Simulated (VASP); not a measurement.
# Pt in VASP: single point with PBE+D3(BJ)

Aim: the single point of Pt with PBE+D3(BJ).

Everything below comes from runs of VASP 6.6.1. Logs are shortened: lines on timing, memory, paths and dates and some standing lists are left out, and cuts for length are marked.

### 1 The cell of the first run

The cell holds a slab with vacuum, 3 atoms: a = 2.894 Å, b = 2.894 Å, c = 36.436 Å, α = 90.00°, β = 90.00°, γ = 120.00°.

### 2 Single point, PBE+D3(BJ)

INCAR

```
PREC = Accurate
ENCUT = 400
EDIFF = 1E-6
ISMEAR = 1
SIGMA = 0.1
LREAL = F
LASPH = T
NELM = 120
ALGO = Normal
ISIF = 2
LWAVE = F
LCHARG = F
LDIPOL = T
IDIPOL = 3
DIPOL = 0.5 0.5 0.362
GGA = PE
IVDW = 12
NBANDS = 22
GGA_COMPAT = F
NELMDL = -8
```

KPOINTS

```
Automatic mesh
0
Gamma
  15 15 1
```

POSCAR

```
Pt
1.0
    2.8939869520      0.0000000000      0.0000000000
   -1.4469934760      2.5062662187      0.0000000000
    0.0000000000      0.0000000000     36.4360328561
Pt
3
Direct
    0.0000000000      0.0000000000      0.3018989483
    0.6666666667      0.3333333333      0.3613261377
    0.3333333333      0.6666666667      0.4217539539
```

Potentials or basis: VASP PAW PBE potentials, release 64 (Pt).

Command:

```
$ cat potpaw_PBE.64/Pt/POTCAR > POTCAR
$ mpirun -np 1 vasp_std > vasp.out
```

OUTCAR:

```text
PREC = Accurate
   ENCUT = 400
   EDIFF = 1E-6
   ISMEAR = 1
   LREAL = F
   LASPH = T
   NELM = 120
   ISIF = 2
   GGA = PE
   IVDW = 12
   NELMDL = -8
 IVDW          = 12

 ion  position               nearest neighbor table
   1  0.000  0.000  0.302-   2 2.73   2 2.73   2 2.73
   2  0.667  0.333  0.361-   1 2.73   1 2.73   1 2.73   3 2.76   3 2.76   3 2.76
   3  0.333  0.667  0.422-   2 2.76   2 2.76   2 2.76

  LATTYP: Found a hexagonal cell.
 ALAT       =     2.8939869520
 C/A-ratio  =    12.5902547110

  Lattice vectors:

 A1 = (   2.8939869520,   0.0000000000,   0.0000000000)
 A2 = (  -1.4469934760,   2.5062662187,   0.0000000000)
 A3 = (   0.0000000000,   0.0000000000,  36.4360328561)

Analysis of symmetry for initial positions (statically):
=====================================================================
 Subroutine PRICEL returns:
 Original cell was already a primitive cell.

 Routine SETGRP: Setting up the symmetry group for a
 hexagonal supercell.

 Subroutine GETGRP returns: Found  6 space group operations
 (whereof  6 operations were pure point group operations)
 out of a pool of 24 trial point group operations.

The static configuration has the point symmetry C_3v.

Analysis of symmetry for dynamics (positions and initial velocities):
=====================================================================
 Subroutine PRICEL returns:
 Original cell was already a primitive cell.

 Routine SETGRP: Setting up the symmetry group for a
 hexagonal supercell.

 Subroutine GETGRP returns: Found  6 space group operations
 (whereof  6 operations were pure point group operations)
 out of a pool of 24 trial point group operations.

The dynamic configuration has the point symmetry C_3v.

 Subroutine INISYM returns: Found  6 space group operations
 (whereof  6 operations are pure point group operations),
 and found     1 'primitive' translations

----------------------------------------------------------------------------------------

                                     Primitive cell

  volume of cell :     264.2743

  direct lattice vectors                    reciprocal lattice vectors
     2.893986952  0.000000000  0.000000000     0.345544060  0.199499956  0.000000000
    -1.446993476  2.506266219  0.000000000     0.000000000  0.398999912  0.000000000
     0.000000000  0.000000000 36.436032856     0.000000000  0.000000000  0.027445359

  length of vectors
     2.893986952  2.893986952 36.436032856     0.398999912  0.398999912  0.027445359

  position of ions in fractional coordinates (direct lattice)
     0.000000000  0.000000000  0.301898948
     0.666666667  0.333333333  0.361326138
     0.333333333  0.666666667  0.421753954

  ion indices of the primitive-cell ions
   primitive index   ion index
                 1           1
                 2           2
                 3           3

----------------------------------------------------------------------------------------

 KPOINTS: Automatic mesh

Automatic generation of k-mesh.
 Grid dimensions read from file:
 generate k-points for:   15   15    1

 Generating k-lattice:

  Cartesian coordinates                     Fractional coordinates (reciprocal lattice)
     0.023036271  0.013299997  0.000000000     0.066666667  0.000000000  0.000000000
     0.000000000  0.026599994  0.000000000     0.000000000  0.066666667  0.000000000
     0.000000000  0.000000000  0.027445359     0.000000000  0.000000000  1.000000000

  Length of vectors
     0.026599994  0.026599994  0.027445359

  Shift w.r.t. Gamma in fractional coordinates (k-lattice)
     0.000000000  0.000000000  0.000000000

 Subroutine IBZKPT returns following result:
 ===========================================

 Found     27 irreducible k-points:

 Following reciprocal coordinates:
            Coordinates               Weight
  0.000000  0.000000  0.000000      1.000000
  0.066667  0.000000  0.000000      6.000000
  0.133333 -0.000000  0.000000      6.000000
  0.200000 -0.000000  0.000000      6.000000
  0.266667 -0.000000  0.000000      6.000000
  0.333333 -0.000000  0.000000      6.000000
[... 16 lines left out ...]
  0.333333  0.200000  0.000000     12.000000
  0.400000  0.200000  0.000000      6.000000
 [... further k-points ...]
   k-points           NKPTS =     27   k-points in BZ     NKDIM =     27   number of bands    NBANDS=     22
   number of dos      NEDOS =    301   number of ions     NIONS =      3
   total plane-waves  NPLWV =  96000
   dimension x,y,z NGX =    20 NGY =   20 NGZ =  240
   dimension x,y,z NGXF=    40 NGYF=   40 NGZF=  480
   ions per type =               3
   NGX,Y,Z   is equivalent  to a cutoff of  11.49, 11.49, 10.95 a.u.
   NGXF,Y,Z  is equivalent  to a cutoff of  22.98, 22.98, 21.90 a.u.
 SYSTEM =  unknown system
   PREC   = accura    normal or accurate (medium, high low for compatibility)
   ISTART =      0    job   : 0-new  1-cont  2-samecut
   ICHARG =      2    charge: 1-file 2-atom 10-const
   ISPIN  =      1    spin polarized calculation?
   LNONCOLLINEAR =      F non collinear calculations
   LSORBIT =      F    spin-orbit coupling
   LASPH  =      T    aspherical Exc in radial PAW
   ENCUT  =  400.0 eV  29.40 Ry    5.42 a.u.   4.72  4.72 59.42*2*pi/ulx,y,z
   NELM   =    120;   NELMIN=  2; NELMDL= -8     # of ELM steps
   EDIFF  = 0.1E-05   stopping-criterion for ELM
   LREAL  =      F    real-space projection
   EDIFFG = 0.1E-04   stopping-criterion for IOM
   NSW    =      0    number of steps for IOM
   IBRION =     -1    ionic relax: 0-MD 1-quasi-New 2-CG
   NFREE  =      0    steps in history (QN), initial steepest desc. (CG)
   ISIF   =      2    stress and relaxation
   ISYM   =      2    0-nonsym 1-usesym 2-fastsym
   POTIM  = 0.5000    time-step for ionic-motion
   TEBEG  =    0.0;   TEEND  =   0.0 temperature during run
   PSTRESS=    0.0 pullay stress
   NELECT =      30.0000    total number of electrons
   NUPDOWN=      -1.0000    fix difference up-down
   EMIN   =  10.00;   EMAX   =-10.00  energy-range for DOS
   EFERMI =   0.00;   METHOD = LEGACY
   ISMEAR =     1;   SIGMA  =   0.10  broadening in eV -4-tet -1-fermi 0-gaus
   EFERMI_NEDOS =   21; number of points for ismear=-14 and -15
   IALGO  =     38    algorithm
   IMIX   =      4    mixing-type and parameters
     AMIX     =   0.40;   BMIX     =  1.00
     AMIX_MAG =   1.60;   BMIX_MAG =  1.00
  volume/ion in A,a.u.               =      88.09       594.47
  Fermi-wavevector in a.u.,A,eV,Ry     =   0.792678  1.497945  8.549069  0.628339
  Thomas-Fermi vector in A             =   1.898464
   LORBIT       =      0    0 simple, 1 ext, 2 COOP (PROOUT), +10 PAW based schemes
   GGA     = PE    functional components
   LHFCALC =     F    Hartree Fock is set to
   AEXX    =    0.0000 exact exchange contribution
   IVDW    =    12    specifies the selected vdW correction
   LEPSILON=     F    determine dielectric tensor
   LRPA    =     F    only Hartree local field effects (RPA)
 non-spin polarized calculation
 Methfessel and Paxton  Order N= 1 SIGMA  =   0.10
  energy-cutoff  :      400.00
  volume of cell :      264.27
 maximum number of plane-waves:      4839
 NGX is ok and might be reduce to    20

 dipolmoment           0.000000      0.000000      0.000007 electrons x Angstroem

 number of electron      30.0000002 magnetization

 dipolmoment           0.000000      0.000000     -0.000691 electrons x Angstroem

 Free energy of the ion-electron system (eV)
  ---------------------------------------------------
  ext. energy  EPLUGINS =         0.00000000
  ---------------------------------------------------
  free energy    TOTEN  =       -16.63624608 eV

  energy without entropy =      -16.63582972  energy(sigma->0) =      -16.63610730

 E-fermi :  -2.8399     XC(G=0):  -2.9121

 val. band max:       -2.8432499584   @ k =   0.1333   0.0667   0.0000
 cond. band min:      -2.8006895147   @ k =   0.4000   0.2000   0.0000
 fundamental gap:      0.0425604437
 Fermi energy:        -2.8398651712

 k-point     1 :       0.0000    0.0000    0.0000
  band No.  band energies     occupation
      1     -11.4745      2.00000
      2      -9.4982      2.00000
      3      -9.0793      2.00000
      4      -6.2050      2.00000
      5      -6.2050      2.00000
      6      -5.9865      2.00000
[... 14 lines left out ...]
     21       2.7382      0.00000
     22       2.9014      0.00000

 k-point     2 :       0.0667    0.0000    0.0000
  band No.  band energies     occupation
      1     -11.3370      2.00000
      2      -9.3628      2.00000
      3      -8.9560      2.00000
      4      -6.3553      2.00000
      5      -6.1237      2.00000
      6      -6.1181      2.00000
[... 14 lines left out ...]
     21       2.8515      0.00000
     22       3.0066      0.00000

 k-point     3 :       0.1333   -0.0000    0.0000
  band No.  band energies     occupation
      1     -10.9414      2.00000
      2      -8.9899      2.00000
      3      -8.6162      2.00000
      4      -6.6844      2.00000
      5      -6.3786      2.00000
      6      -5.9769      2.00000
[... 14 lines left out ...]
     21       3.1908      0.00000
     22       3.3219      0.00000
[... 476 lines left out ...]
 k-point    23 :       0.3333    0.2000    0.0000
  band No.  band energies     occupation
      1      -8.2296      2.00000
      2      -8.1451      2.00000
      3      -7.7299      2.00000
      4      -7.1077      2.00000
      5      -6.8484      2.00000
      6      -6.4835      2.00000
[... 14 lines left out ...]
     21       5.3511      0.00000
     22       5.7257      0.00000

 k-point    24 :       0.4000    0.2000    0.0000
  band No.  band energies     occupation
      1      -8.1972      2.00000
      2      -8.1735      2.00000
      3      -7.7667      2.00000
      4      -7.1551      2.00000
      5      -6.8534      2.00000
      6      -6.3903      2.00000
[... 14 lines left out ...]
     21       4.6646      0.00000
     22       5.7812      0.00000

 [... further k-points ...]

------------------------ aborting loop because EDIFF is reached ----------------------------------------

 vacuum level on the upper side and lower side of the slab       (xc-potential included)        -0.138        -0.127

 Edisp (eV)   -1.44191

 E8    (eV) :    -0.6926

  FORCE on cell =-STRESS in cart. coord.  units (eV):
  Direction    XX          YY          ZZ          XY          YZ          ZX
  --------------------------------------------------------------------------------------
  -------------------------------------------------------------------------------------
  Total      -7.37883    -7.37883    -0.46572    -0.00000     0.00000     0.00000
  in kB     -44.73456   -44.73456    -2.82347    -0.00000     0.00000     0.00000
  external pressure =      -30.76 kB  Pullay stress =        0.00 kB

 VOLUME and BASIS-vectors are now :
 -----------------------------------------------------------------------------
  energy-cutoff  :      400.00
  volume of cell :      264.27
      direct lattice vectors                 reciprocal lattice vectors
     2.893986952  0.000000000  0.000000000     0.345544060  0.199499956  0.000000000
    -1.446993476  2.506266219  0.000000000     0.000000000  0.398999912  0.000000000
     0.000000000  0.000000000 36.436032856     0.000000000  0.000000000  0.027445359

 POSITION                                       TOTAL-FORCE (eV/Angst)
 -----------------------------------------------------------------------------------
      0.00000      0.00000     11.00000        -0.000000      0.000000     -0.007245
      1.44699      0.83542     13.16529         0.000000     -0.000000      0.205809
     -0.00000      1.67084     15.36704        -0.000000      0.000000     -0.198565
 -----------------------------------------------------------------------------------
    total drift:                               -0.000000     -0.000000     -0.000065

  FREE ENERGIE OF THE ION-ELECTRON SYSTEM (eV)
  ---------------------------------------------------
  free  energy   TOTEN  =       -18.0781511194 eV

  energy  without entropy=      -18.0777347604  energy(sigma->0) =      -18.07801233

 vacuum level on the upper side and lower side of the slab         2.746         2.757
```

Wall time 3.7 min (1 thread of Intel Xeon (Emerald Rapids), shared host); peak memory 0.33 GiB.

Results:

```yaml
Free_energy: -18.0782 eV
Largest_force: 0.206 eV/Å
Band_gap_on_the_k_mesh: zero (bands 15 and 16 overlap by 1.11 eV)
Dispersion_energy_per_atom: -0.481 eV
```

Forces in eV/Å, atoms in the order of the input:
```
Pt   0.000  0.000 -0.007
Pt   0.000  0.000  0.206
Pt   0.000  0.000 -0.199
```

Levels at points of the mesh, in eV from the Fermi level:
```tsv
k point	band 11	band 12	band 13	band 14	band 15	band 16	band 17	band 18	band 19	band 20
(0.00, 0.00, 0.00)	-2.64	-1.37	-1.37	-0.90	-0.90	-0.50	0.05	0.05	1.29	5.41
```

Caveat: spin-orbit coupling is left out, which moves the levels of the heavy elements.

The gap in the log of VASP goes by the Fermi energy; the results here count the filled bands.